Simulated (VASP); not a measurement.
# WCl2F4 (P-42m) in VASP: single point with PBE

Aim: the single point of WCl2F4 with PBE.

All numbers are computed with VASP 6.6.1; they aren't measurements. Logs are shortened: lines on timing, memory, paths and dates and some standing lists are left out, and cuts for length are marked.

## 1. The cell of the first run

It takes space group P-42m (No. 111, tetragonal). The conventional cell has a = 5.674 Å, b = 5.674 Å, c = 5.371 Å, α = 90.00°, β = 90.00°, γ = 90.00°. W (site symmetry -42m) has 4 F at 1.85 Å within 2.5 Å. Within 3.5 Å of Cl (site symmetry 222) lie 4 F at 2.62 Å and 2 W at 2.84 Å. F (site symmetry m) has 1 W at 1.85 Å and 1 F at 2.28 Å within 2.5 Å.

The cell was generated, and may not be a known phase.

## 2. Single point, PBE

INCAR

```
SYSTEM = WCl2F4
ALGO = Normal
EDIFF = 1E-6
ENCUT = 600
GGA = PE
GGA_COMPAT = .False.
ISIF = 2
ISMEAR = 0
LASPH = .True.
LCHARG = .False.
LREAL = .False.
LWAVE = .False.
NBANDS = 37
NELM = 120
PREC = Accurate
SIGMA = 0.15
```

KPOINTS

```
k-points
0
Gamma
  2 2 3
  0 0 0
```

POSCAR

```
WCl2F4
1.0
    5.6735550179      0.0000000000      0.0000000000
    0.0000000000      5.6735550179      0.0000000000
    0.0000000000      0.0000000000      5.3710680788
W Cl F
1 2 4
Direct
    0.0000000000      0.0000000000      0.0000000000
    0.5000000000      0.0000000000      0.0000000000
    0.0000000000      0.5000000000      0.0000000000
    0.1423781479      0.1423781479      0.2705184369
    0.8576218521      0.1423781479      0.7294815631
    0.1423781479      0.8576218521      0.7294815631
    0.8576218521      0.8576218521      0.2705184369
```

Potentials or basis: VASP PAW PBE potentials, release 64 (W_sv, Cl, F).

Command:

```console
$ cat potpaw_PBE.64/W_sv/POTCAR potpaw_PBE.64/Cl/POTCAR potpaw_PBE.64/F/POTCAR > POTCAR
$ mpirun -np 1 vasp_std > vasp.out
```

OUTCAR:

```text
SYSTEM = WCl2F4
   EDIFF = 1E-6
   ENCUT = 600
   GGA = PE
   ISIF = 2
   ISMEAR = 0
   LASPH = .True.
   LREAL = .False.
   NELM = 120
   PREC = Accurate

 ion  position               nearest neighbor table
   1  0.000  0.000  0.000-   4 1.85   5 1.85   6 1.85   7 1.85   2 2.84   3 2.84   3 2.84   2 2.84

   2  0.500  0.000  0.000-   1 2.84   1 2.84
   3  0.000  0.500  0.000-   1 2.84   1 2.84
   4  0.142  0.142  0.271-   1 1.85
   5  0.858  0.142  0.729-   1 1.85
   6  0.142  0.858  0.729-   1 1.85
   7  0.858  0.858  0.271-   1 1.85

  LATTYP: Found a simple tetragonal cell.
 ALAT       =     5.6735550179
 C/A-ratio  =     0.9466847615

  Lattice vectors:

 A1 = (   5.6735550179,   0.0000000000,   0.0000000000)
 A2 = (   0.0000000000,   5.6735550179,   0.0000000000)
 A3 = (   0.0000000000,   0.0000000000,   5.3710680788)

Analysis of symmetry for initial positions (statically):
=====================================================================
 Subroutine PRICEL returns:
 Original cell was already a primitive cell.

 Routine SETGRP: Setting up the symmetry group for a
 simple tetragonal supercell.

 Subroutine GETGRP returns: Found  8 space group operations
 (whereof  8 operations were pure point group operations)
 out of a pool of 16 trial point group operations.

The static configuration has the point symmetry D_2d.

Analysis of symmetry for dynamics (positions and initial velocities):
=====================================================================
 Subroutine PRICEL returns:
 Original cell was already a primitive cell.

 Routine SETGRP: Setting up the symmetry group for a
 simple tetragonal supercell.

 Subroutine GETGRP returns: Found  8 space group operations
 (whereof  8 operations were pure point group operations)
 out of a pool of 16 trial point group operations.

The dynamic configuration has the point symmetry D_2d.

 Subroutine INISYM returns: Found  8 space group operations
 (whereof  8 operations are pure point group operations),
 and found     1 'primitive' translations

----------------------------------------------------------------------------------------

                                     Primitive cell

  volume of cell :     172.8905

  direct lattice vectors                    reciprocal lattice vectors
     5.673555018  0.000000000  0.000000000     0.176256333  0.000000000  0.000000000
     0.000000000  5.673555018  0.000000000     0.000000000  0.176256333  0.000000000
     0.000000000  0.000000000  5.371068079     0.000000000  0.000000000  0.186182708

  length of vectors
     5.673555018  5.673555018  5.371068079     0.176256333  0.176256333  0.186182708

  position of ions in fractional coordinates (direct lattice)
     0.000000000  0.000000000  0.000000000
     0.500000000  0.000000000  0.000000000
     0.000000000  0.500000000  0.000000000
     0.142378148  0.142378148  0.270518437
     0.857621852  0.142378148  0.729481563
     0.142378148  0.857621852  0.729481563
     0.857621852  0.857621852  0.270518437

  ion indices of the primitive-cell ions
   primitive index   ion index
                 1           1
                 2           2
                 3           3
                 4           4
                 5           5
                 6           6
                 7           7

----------------------------------------------------------------------------------------

 KPOINTS: k-points

Automatic generation of k-mesh.
 Grid dimensions read from file:
 generate k-points for:    2    2    3

 Generating k-lattice:

  Cartesian coordinates                     Fractional coordinates (reciprocal lattice)
     0.088128166  0.000000000  0.000000000     0.500000000  0.000000000  0.000000000
     0.000000000  0.088128166  0.000000000     0.000000000  0.500000000  0.000000000
     0.000000000  0.000000000  0.062060903     0.000000000  0.000000000  0.333333333

  Length of vectors
     0.088128166  0.088128166  0.062060903

  Shift w.r.t. Gamma in fractional coordinates (k-lattice)
     0.000000000  0.000000000  0.000000000

 Subroutine IBZKPT returns following result:
 ===========================================

 Found      6 irreducible k-points:

 Following reciprocal coordinates:
            Coordinates               Weight
  0.000000  0.000000  0.000000      1.000000
  0.500000  0.000000  0.000000      2.000000
  0.500000  0.500000  0.000000      1.000000
  0.000000  0.000000  0.333333      2.000000
  0.500000  0.000000  0.333333      4.000000
  0.500000  0.500000  0.333333      2.000000
   k-points           NKPTS =      6   k-points in BZ     NKDIM =      6   number of bands    NBANDS=     37
   number of dos      NEDOS =    301   number of ions     NIONS =      7
   total plane-waves  NPLWV = 110592
   dimension x,y,z NGX =    48 NGY =   48 NGZ =   48
   dimension x,y,z NGXF=    96 NGYF=   96 NGZF=   96
   ions per type =               1   2   4
   NGX,Y,Z   is equivalent  to a cutoff of  14.06, 14.06, 14.86 a.u.
   NGXF,Y,Z  is equivalent  to a cutoff of  28.13, 28.13, 29.71 a.u.
 SYSTEM =  WCl2F4
   PREC   = accura    normal or accurate (medium, high low for compatibility)
   ISTART =      0    job   : 0-new  1-cont  2-samecut
   ICHARG =      2    charge: 1-file 2-atom 10-const
   ISPIN  =      1    spin polarized calculation?
   LNONCOLLINEAR =      F non collinear calculations
   LSORBIT =      F    spin-orbit coupling
   LASPH  =      T    aspherical Exc in radial PAW
   ENCUT  =  600.0 eV  44.10 Ry    6.64 a.u.  11.33 11.33 10.73*2*pi/ulx,y,z
   NELM   =    120;   NELMIN=  2; NELMDL= -5     # of ELM steps
   EDIFF  = 0.1E-05   stopping-criterion for ELM
   LREAL  =      F    real-space projection
   EDIFFG = 0.1E-04   stopping-criterion for IOM
   NSW    =      0    number of steps for IOM
   IBRION =     -1    ionic relax: 0-MD 1-quasi-New 2-CG
   NFREE  =      0    steps in history (QN), initial steepest desc. (CG)
   ISIF   =      2    stress and relaxation
   ISYM   =      2    0-nonsym 1-usesym 2-fastsym
   POTIM  = 0.5000    time-step for ionic-motion
   TEBEG  =    0.0;   TEEND  =   0.0 temperature during run
   PSTRESS=    0.0 pullay stress
   NELECT =      56.0000    total number of electrons
   NUPDOWN=      -1.0000    fix difference up-down
   EMIN   =  10.00;   EMAX   =-10.00  energy-range for DOS
   EFERMI =   0.00;   METHOD = LEGACY
   ISMEAR =     0;   SIGMA  =   0.15  broadening in eV -4-tet -1-fermi 0-gaus
   EFERMI_NEDOS =   21; number of points for ismear=-14 and -15
   IALGO  =     38    algorithm
   IMIX   =      4    mixing-type and parameters
     AMIX     =   0.40;   BMIX     =  1.00
     AMIX_MAG =   1.60;   BMIX_MAG =  1.00
  volume/ion in A,a.u.               =      24.70       166.67
  Fermi-wavevector in a.u.,A,eV,Ry     =   1.124295  2.124610 17.198311  1.264040
  Thomas-Fermi vector in A             =   2.260966
   LORBIT       =      0    0 simple, 1 ext, 2 COOP (PROOUT), +10 PAW based schemes
   GGA     = PE    functional components
   LHFCALC =     F    Hartree Fock is set to
   AEXX    =    0.0000 exact exchange contribution
   IVDW    =     0    specifies the selected vdW correction
   LEPSILON=     F    determine dielectric tensor
   LRPA    =     F    only Hartree local field effects (RPA)
 non-spin polarized calculation
 Gauss-broadening in eV      SIGMA  =   0.15
  energy-cutoff  :      600.00
  volume of cell :      172.89
 maximum number of plane-waves:      5790
 NGX is ok and might be reduce to    48

 number of electron      55.9999986 magnetization

 Free energy of the ion-electron system (eV)
  ---------------------------------------------------
  ext. energy  EPLUGINS =         0.00000000
  ---------------------------------------------------
  free energy    TOTEN  =       -33.51064606 eV

  energy without entropy =      -33.49929101  energy(sigma->0) =      -33.50496853

 E-fermi :  -1.8301     XC(G=0):  -7.0643

 val. band max:       -1.9869279078   @ k =   0.0000   0.0000   0.0000
 cond. band min:      -1.6904219839   @ k =   0.0000   0.0000   0.0000
 fundamental gap:      0.2965059239
 Fermi energy:        -1.8300726877

 k-point     1 :       0.0000    0.0000    0.0000
  band No.  band energies     occupation
      1     -79.1269      2.00000
      2     -43.3942      2.00000
      3     -43.1933      2.00000
      4     -43.1933      2.00000
      5     -26.0142      2.00000
      6     -25.2367      2.00000
[... 29 lines left out ...]
     36       7.8590      0.00000
     37       8.6113      0.00000

 k-point     2 :       0.5000    0.0000    0.0000
  band No.  band energies     occupation
      1     -79.1269      2.00000
      2     -43.3942      2.00000
      3     -43.1935      2.00000
      4     -43.1933      2.00000
      5     -26.0091      2.00000
      6     -25.2414      2.00000
[... 29 lines left out ...]
     36       8.0617      0.00000
     37       8.2010      0.00000

 k-point     3 :       0.5000    0.5000    0.0000
  band No.  band energies     occupation
      1     -79.1269      2.00000
      2     -43.3941      2.00000
      3     -43.1935      2.00000
      4     -43.1935      2.00000
      5     -26.0041      2.00000
      6     -25.2426      2.00000
[... 29 lines left out ...]
     36       6.7344      0.00000
     37       6.7751      0.00000

 k-point     4 :       0.0000    0.0000    0.3333
  band No.  band energies     occupation
      1     -79.1269      2.00000
      2     -43.3945      2.00000
      3     -43.1933      2.00000
      4     -43.1933      2.00000
      5     -25.9470      2.00000
      6     -25.2378      2.00000
[... 29 lines left out ...]
     36       7.0633      0.00000
     37       8.6156      0.00000

 k-point     5 :       0.5000    0.0000    0.3333
  band No.  band energies     occupation
      1     -79.1269      2.00000
      2     -43.3945      2.00000
      3     -43.1935      2.00000
      4     -43.1933      2.00000
      5     -25.9422      2.00000
      6     -25.2421      2.00000
[... 29 lines left out ...]
     36       7.5903      0.00000
     37       7.5984      0.00000

 k-point     6 :       0.5000    0.5000    0.3333
  band No.  band energies     occupation
      1     -79.1269      2.00000
      2     -43.3945      2.00000
      3     -43.1935      2.00000
      4     -43.1935      2.00000
      5     -25.9373      2.00000
      6     -25.2436      2.00000
[... 29 lines left out ...]
     36       7.0668      0.00000
     37       7.0668      0.00000

------------------------ aborting loop because EDIFF is reached ----------------------------------------

  FORCE on cell =-STRESS in cart. coord.  units (eV):
  Direction    XX          YY          ZZ          XY          YZ          ZX
  --------------------------------------------------------------------------------------
  -------------------------------------------------------------------------------------
  Total        0.6375817      0.6375817      2.5660545      0.0000000      0.0000000      0.0000000
  in kB        5.9084722      5.9084722     23.7796395      0.0000000      0.0000000      0.0000000
  external PRESSURE =      11.8655279 kB  Pullay stress =       0.0000000 kB

 VOLUME and BASIS-vectors are now :
 -----------------------------------------------------------------------------
  energy-cutoff  :      600.00
  volume of cell :      172.89
      direct lattice vectors                 reciprocal lattice vectors
     5.673555018  0.000000000  0.000000000     0.176256333  0.000000000  0.000000000
     0.000000000  5.673555018  0.000000000     0.000000000  0.176256333  0.000000000
     0.000000000  0.000000000  5.371068079     0.000000000  0.000000000  0.186182708

 POSITION                                       TOTAL-FORCE (eV/Angst)
 -----------------------------------------------------------------------------------
      0.00000      0.00000      0.00000        -0.000000      0.000000      0.000000
      2.83678      0.00000      0.00000        -0.000000      0.000000     -0.000000
      0.00000      2.83678      0.00000        -0.000000      0.000000      0.000000
      0.80779      0.80779      1.45297         0.185745      0.185745      0.364643
      4.86576      0.80779      3.91810        -0.185745      0.185745     -0.364643
      0.80779      4.86576      3.91810         0.185745     -0.185745     -0.364643
      4.86576      4.86576      1.45297        -0.185745     -0.185745      0.364643
 -----------------------------------------------------------------------------------
    total drift:                               -0.000000     -0.000000     -0.000000

  FREE ENERGIE OF THE ION-ELECTRON SYSTEM (eV)
  ---------------------------------------------------
  free  energy   TOTEN  =       -33.5106460628 eV

  energy  without entropy=      -33.4992910059  energy(sigma->0) =      -33.50496853
```

Wall time 69 s (1 thread of Intel Xeon 8481C, shared host); peak memory 0.33 GiB.

Results:

| Property | Result |
| --- | --- |
| Free energy | -33.5106 eV |
| Pressure | 1.2 GPa |
| Largest force | 0.449 eV/Å |
| Band gap on the k mesh | 0.30 eV |

Forces on the atoms (eV/Å):
```
W    0.000  0.000  0.000
Cl   0.000  0.000  0.000
Cl   0.000  0.000  0.000
F    0.186  0.186  0.365
F   -0.186  0.186 -0.365
F    0.186 -0.186 -0.365
F   -0.186 -0.186  0.365
```

Caveat: the k points lie up to 0.55 Å⁻¹ apart; spin-orbit coupling is left out, which moves the levels of the heavy elements. A k mesh can miss the band edges.
